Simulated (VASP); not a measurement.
Here is a VASP 6.6.1 calculation.

The input INCAR:

```
ALGO     = Normal         # electronic algorithm
EDIFF    = 1E-7           # SCF threshold, eV
ENCUT    = 520            # plane-wave cutoff, eV
GGA      = PE             # functional
ISIF     = 2              # what is computed and relaxed
ISMEAR   = -1             # smearing method
LASPH    = T              # aspherical terms in the spheres
LCHARG   = F              # write CHGCAR
LREAL    = F              # projectors in reciprocal space
LWAVE    = F              # write WAVECAR
NBANDS   = 15             # bands
NELM     = 80             # most SCF steps
PREC     = Accurate       # precision mode
SIGMA    = 0.05           # smearing width, eV
```

The input KPOINTS:

```
k-points
0
Gamma
  11 11 11
```

The input POSCAR:

```
NiO
1.0
    2.5046153800      0.0000000000      0.0000000000
    0.0000000000      2.5046153800      0.0000000000
    0.0000000000      0.0000000000      2.5046153800
Ni O
1 1
Direct
    0.0000000000      0.0000000000      0.0000000000
    0.5000000000      0.5000000000      0.5000000000
```

Potentials or basis: VASP PAW PBE potentials, release 64 (Ni, O).

Launch:

```bash
$ cat potpaw_PBE.64/Ni/POTCAR potpaw_PBE.64/O/POTCAR > POTCAR
$ mpirun -np 1 vasp_std > vasp.out
```

Question: Estimate the band gap on the k mesh.

Answer: Zero (band 8 reaches 10.71 eV, above the bottom of band 9 at 8.93 eV).

Question: Estimate the pressure.

Answer: 23.8 GPa.

Caveat: the run has no spin polarisation; semilocal functionals often make such compounds metallic where correlation or magnetic order opens a gap, which also shifts bond lengths. Spin polarisation is off, so any magnetic state and its effect on volume and gap are missing.

The PBE single point behind this (2 atoms in its input) needed 20 s of wall time on one MPI rank of Intel Xeon 8259CL. The host was shared, so the time is rough.
